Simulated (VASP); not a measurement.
# FeNi (P4/mmm) in VASP: single point with r2SCAN

Aim: the single point of FeNi with r2SCAN.

All numbers are computed with VASP 6.6.1; they aren't measurements. Logs are shortened: lines on timing, memory, paths and dates and some standing lists are left out, and cuts for length are marked.

## 1. The cell of the first run

Symmetry: P4/mmm, No. 123, tetragonal system. The conventional cell has a = 2.533 Å, b = 2.533 Å, c = 3.582 Å, α = 90.00°, β = 90.00°, γ = 90.00°. Within 3.3 Å of Fe (site symmetry 4/mmm) lie 8 Ni at 2.53 Å and 4 Fe at 2.53 Å. Ni (site symmetry 4/mmm) has 8 Fe at 2.53 Å and 4 Ni at 2.53 Å within 3.3 Å.

## 2. Single point, r2SCAN

POSCAR

```
FeNi
1.0
    2.5330000000      0.0000000000      0.0000000000
    0.0000000000      2.5330000000      0.0000000000
    0.0000000000      0.0000000000      3.5820000000
Fe Ni
1 1
Direct
    0.0000000000      0.0000000000      0.0000000000
    0.5000000000      0.5000000000      0.5000000000
```

INCAR.step1

```
ALGO = Normal
EDIFF = 1E-4
ENCUT = 520
GGA = PE
ISMEAR = 0
LASPH = T
LCHARG = F
LREAL = F
LWAVE = T
NBANDS = 16
NELM = 80
PREC = Accurate
SIGMA = 0.1
```

INCAR.step2

```
ALGO = Normal
EDIFF = 1E-7
ENCUT = 520
ISIF = 2
ISMEAR = 0
ISTART = 1
LASPH = T
LCHARG = F
LMIXTAU = T
LREAL = F
LWAVE = F
METAGGA = R2SCAN
NBANDS = 16
NELM = 80
PREC = Accurate
SIGMA = 0.1
```

KPOINTS

```
k-points
0
Gamma
  16 16 12
```

Potentials or basis: VASP PAW PBE potentials, release 64 (Fe, Ni).

Launch:

```bash
> cat potpaw_PBE.64/Fe/POTCAR potpaw_PBE.64/Ni/POTCAR > POTCAR
> cp INCAR.step1 INCAR
> mpirun -np 1 vasp_std > vasp.out
> cp INCAR.step2 INCAR
> mpirun -np 1 vasp_std > vasp.out
```

OUTCAR:

```text
EDIFF = 1E-7
   ENCUT = 520
   ISIF = 2
   ISMEAR = 0
   ISTART = 1
   LASPH = T
   LREAL = F
   METAGGA = R2SCAN
   NELM = 80
   PREC = Accurate

 ion  position               nearest neighbor table
   1  0.000  0.000  0.000-   2 2.53   2 2.53   2 2.53   2 2.53   2 2.53   2 2.53   2 2.53   2 2.53

   2  0.500  0.500  0.500-   1 2.53   1 2.53   1 2.53   1 2.53   1 2.53   1 2.53   1 2.53   1 2.53

  LATTYP: Found a simple tetragonal cell.
 ALAT       =     2.5330000000
 C/A-ratio  =     1.4141334386

  Lattice vectors:

 A1 = (   2.5330000000,   0.0000000000,   0.0000000000)
 A2 = (   0.0000000000,   2.5330000000,   0.0000000000)
 A3 = (   0.0000000000,   0.0000000000,   3.5820000000)

Analysis of symmetry for initial positions (statically):
=====================================================================
 Subroutine PRICEL returns:
 Original cell was already a primitive cell.

 Routine SETGRP: Setting up the symmetry group for a
 simple tetragonal supercell.

 Subroutine GETGRP returns: Found 16 space group operations
 (whereof 16 operations were pure point group operations)
 out of a pool of 16 trial point group operations.

The static configuration has the point symmetry D_4h.

Analysis of symmetry for dynamics (positions and initial velocities):
=====================================================================
 Subroutine PRICEL returns:
 Original cell was already a primitive cell.

 Routine SETGRP: Setting up the symmetry group for a
 simple tetragonal supercell.

 Subroutine GETGRP returns: Found 16 space group operations
 (whereof 16 operations were pure point group operations)
 out of a pool of 16 trial point group operations.

The dynamic configuration has the point symmetry D_4h.

 Subroutine INISYM returns: Found 16 space group operations
 (whereof 16 operations are pure point group operations),
 and found     1 'primitive' translations

----------------------------------------------------------------------------------------

                                     Primitive cell

  volume of cell :      22.9824

  direct lattice vectors                    reciprocal lattice vectors
     2.533000000  0.000000000  0.000000000     0.394788788  0.000000000  0.000000000
     0.000000000  2.533000000  0.000000000     0.000000000  0.394788788  0.000000000
     0.000000000  0.000000000  3.582000000     0.000000000  0.000000000  0.279173646

  length of vectors
     2.533000000  2.533000000  3.582000000     0.394788788  0.394788788  0.279173646

  position of ions in fractional coordinates (direct lattice)
     0.000000000  0.000000000  0.000000000
     0.500000000  0.500000000  0.500000000

  ion indices of the primitive-cell ions
   primitive index   ion index
                 1           1
                 2           2

----------------------------------------------------------------------------------------

 KPOINTS: k-points

Automatic generation of k-mesh.
 Grid dimensions read from file:
 generate k-points for:   16   16   12

 Generating k-lattice:

  Cartesian coordinates                     Fractional coordinates (reciprocal lattice)
     0.024674299  0.000000000  0.000000000     0.062500000  0.000000000  0.000000000
     0.000000000  0.024674299  0.000000000     0.000000000  0.062500000  0.000000000
     0.000000000  0.000000000  0.023264471     0.000000000  0.000000000  0.083333333

  Length of vectors
     0.024674299  0.024674299  0.023264471

  Shift w.r.t. Gamma in fractional coordinates (k-lattice)
     0.000000000  0.000000000  0.000000000

 Subroutine IBZKPT returns following result:
 ===========================================

 Found    315 irreducible k-points:

 Following reciprocal coordinates:
            Coordinates               Weight
  0.000000  0.000000  0.000000      1.000000
  0.062500  0.000000  0.000000      4.000000
  0.125000  0.000000  0.000000      4.000000
  0.187500  0.000000  0.000000      4.000000
  0.250000  0.000000  0.000000      4.000000
  0.312500  0.000000  0.000000      4.000000
[... 16 lines left out ...]
  0.437500  0.125000  0.000000      8.000000
  0.500000  0.125000  0.000000      4.000000
 [... further k-points ...]
   k-points           NKPTS =    315   k-points in BZ     NKDIM =    315   number of bands    NBANDS=     16
   number of dos      NEDOS =    301   number of ions     NIONS =      2
   total plane-waves  NPLWV =  11200
   dimension x,y,z NGX =    20 NGY =   20 NGZ =   28
   dimension x,y,z NGXF=    40 NGYF=   40 NGZF=   56
   ions per type =               1   1
   NGX,Y,Z   is equivalent  to a cutoff of  13.13, 13.13, 13.00 a.u.
   NGXF,Y,Z  is equivalent  to a cutoff of  26.25, 26.25, 25.99 a.u.
 SYSTEM =  unknown system
   PREC   = accura    normal or accurate (medium, high low for compatibility)
   ISTART =      1    job   : 0-new  1-cont  2-samecut
   ICHARG =      0    charge: 1-file 2-atom 10-const
   ISPIN  =      1    spin polarized calculation?
   LNONCOLLINEAR =      F non collinear calculations
   LSORBIT =      F    spin-orbit coupling
   LASPH  =      T    aspherical Exc in radial PAW
   ENCUT  =  520.0 eV  38.22 Ry    6.18 a.u.   4.71  4.71  6.66*2*pi/ulx,y,z
   NELM   =     80;   NELMIN=  2; NELMDL=  0     # of ELM steps
   EDIFF  = 0.1E-06   stopping-criterion for ELM
   LREAL  =      F    real-space projection
   EDIFFG = 0.1E-05   stopping-criterion for IOM
   NSW    =      0    number of steps for IOM
   IBRION =     -1    ionic relax: 0-MD 1-quasi-New 2-CG
   NFREE  =      0    steps in history (QN), initial steepest desc. (CG)
   ISIF   =      2    stress and relaxation
   ISYM   =      2    0-nonsym 1-usesym 2-fastsym
   POTIM  = 0.5000    time-step for ionic-motion
   TEBEG  =    0.0;   TEEND  =   0.0 temperature during run
   PSTRESS=    0.0 pullay stress
   NELECT =      18.0000    total number of electrons
   NUPDOWN=      -1.0000    fix difference up-down
   EMIN   =  10.00;   EMAX   =-10.00  energy-range for DOS
   EFERMI =   0.00;   METHOD = LEGACY
   ISMEAR =     0;   SIGMA  =   0.10  broadening in eV -4-tet -1-fermi 0-gaus
   EFERMI_NEDOS =   21; number of points for ismear=-14 and -15
   IALGO  =     38    algorithm
   IMIX   =      4    mixing-type and parameters
     AMIX     =   0.40;   BMIX     =  1.00
     AMIX_MAG =   1.60;   BMIX_MAG =  1.00
  volume/ion in A,a.u.               =      11.49        77.55
  Fermi-wavevector in a.u.,A,eV,Ry     =   1.509039  2.851669 30.983152  2.277197
  Thomas-Fermi vector in A             =   2.619414
   LORBIT       =      0    0 simple, 1 ext, 2 COOP (PROOUT), +10 PAW based schemes
   METAGGA = R2SCAN    functional components
   LHFCALC =     F    Hartree Fock is set to
   AEXX    =    0.0000 exact exchange contribution
   IVDW    =     0    specifies the selected vdW correction
   LEPSILON=     F    determine dielectric tensor
   LRPA    =     F    only Hartree local field effects (RPA)
 non-spin polarized calculation
 Gauss-broadening in eV      SIGMA  =   0.10
  energy-cutoff  :      520.00
  volume of cell :       22.98
 maximum number of plane-waves:       637
 NGX is ok and might be reduce to    20
   NGX =  9   NGY =  9   NGZ = 13

 number of electron      17.9999996 magnetization

 Free energy of the ion-electron system (eV)
  ---------------------------------------------------
  ext. energy  EPLUGINS =         0.00000000
  ---------------------------------------------------
  free energy    TOTEN  =       -25.00868612 eV

  energy without entropy =      -24.98482514  energy(sigma->0) =      -24.99675563

 E-fermi :   6.9407     XC(G=0): -14.1214

 val. band max:        6.9407032351   @ k =   0.4375   0.4375   0.3333
 cond. band min:       6.9455787984   @ k =   0.1875   0.1250   0.1667
 fundamental gap:      0.0048755633
 Fermi energy:         6.9407059435

 k-point     1 :       0.0000    0.0000    0.0000
  band No.  band energies     occupation
      1      -1.9019      2.00000
      2       2.5142      2.00000
      3       3.1824      2.00000
      4       5.1461      2.00000
      5       5.1461      2.00000
      6       5.2128      2.00000
[... 8 lines left out ...]
     15      22.3350      0.00000
     16      27.0255      0.00000

 k-point     2 :       0.0625    0.0000    0.0000
  band No.  band energies     occupation
      1      -1.7980      2.00000
      2       2.5704      2.00000
      3       3.2185      2.00000
      4       5.1103      2.00000
      5       5.1669      2.00000
      6       5.2440      2.00000
[... 8 lines left out ...]
     15      22.4954      0.00000
     16      27.6117      0.00000

 k-point     3 :       0.1250    0.0000    0.0000
  band No.  band energies     occupation
      1      -1.4901      2.00000
      2       2.7312      2.00000
      3       3.3220      2.00000
      4       5.0090      2.00000
      5       5.2276      2.00000
      6       5.3242      2.00000
[... 8 lines left out ...]
     15      22.9659      0.00000
     16      28.2910      0.00000

 k-point     4 :       0.1875    0.0000    0.0000
  band No.  band energies     occupation
      1      -0.9899      2.00000
      2       2.9755      2.00000
      3       3.4759      2.00000
      4       4.8587      2.00000
      5       5.3239      2.00000
      6       5.4092      2.00000
[... 8 lines left out ...]
     15      23.7194      0.00000
     16      27.9317      0.00000
[... 324 lines left out ...]
 k-point    22 :       0.3750    0.1250    0.0000
  band No.  band energies     occupation
      1       1.6454      2.00000
      2       3.7523      2.00000
      3       4.0858      2.00000
      4       4.1933      2.00000
      5       4.5166      2.00000
      6       5.1125      2.00000
[... 8 lines left out ...]
     15      22.7983      0.00000
     16      23.3782      0.00000

 k-point    23 :       0.4375    0.1250    0.0000
  band No.  band energies     occupation
      1       2.4434      2.00000
      2       3.5806      2.00000
      3       4.0963      2.00000
      4       4.2724      2.00000
      5       4.3762      2.00000
      6       4.9191      2.00000
[... 8 lines left out ...]
     15      21.0582      0.00000
     16      22.1430      0.00000

 k-point    24 :       0.5000    0.1250    0.0000
  band No.  band energies     occupation
      1       3.0250      2.00000
      2       3.2146      2.00000
      3       4.0623      2.00000
      4       4.3286      2.00000
      5       4.3977      2.00000
      6       4.8031      2.00000
[... 8 lines left out ...]
     15      20.2110      0.00000
     16      21.2287      0.00000

 [... further k-points ...]
[... 5 lines left out ...]
  --------------------------------------------------------------------------------------
  -------------------------------------------------------------------------------------
  Total       -3.7054303     -3.7054303     -3.0123236      0.0000000      0.0000000      0.0000000
  in kB     -258.3171700   -258.3171700   -209.9985253      0.0000000      0.0000000      0.0000000
  external PRESSURE =    -242.2109551 kB  Pullay stress =       0.0000000 kB

 VOLUME and BASIS-vectors are now :
 -----------------------------------------------------------------------------
  energy-cutoff  :      520.00
  volume of cell :       22.98
      direct lattice vectors                 reciprocal lattice vectors
     2.533000000  0.000000000  0.000000000     0.394788788  0.000000000  0.000000000
     0.000000000  2.533000000  0.000000000     0.000000000  0.394788788  0.000000000
     0.000000000  0.000000000  3.582000000     0.000000000  0.000000000  0.279173646

 POSITION                                       TOTAL-FORCE (eV/Angst)
 -----------------------------------------------------------------------------------
      0.00000      0.00000      0.00000         0.000000      0.000000      0.000000
      1.26650      1.26650      1.79100         0.000000      0.000000      0.000000
 -----------------------------------------------------------------------------------
    total drift:                               -0.000000      0.000000      0.000000

  FREE ENERGIE OF THE ION-ELECTRON SYSTEM (eV)
  ---------------------------------------------------
  free  energy   TOTEN  =       -25.0086861225 eV

  energy  without entropy=      -24.9848251384  energy(sigma->0) =      -24.99675563
```

Wall time 4.9 min (1 thread of Intel Xeon 6975P-C (Granite Rapids), shared host); peak memory 0.24 GiB.

Results:

```yaml
Free_energy: -25.0087 eV
Pressure: -24.2 GPa
Band_gap_on_the_k_mesh: zero (band 9 reaches 7.48 eV, above the bottom of band 10 at 6.50 eV)
```

Caveat: the PAW data sets were made with another functional, which shifts forces and pressure a little; the run has no spin polarisation. Spin polarisation is off, so any magnetic state and its effect on volume and gap are missing.
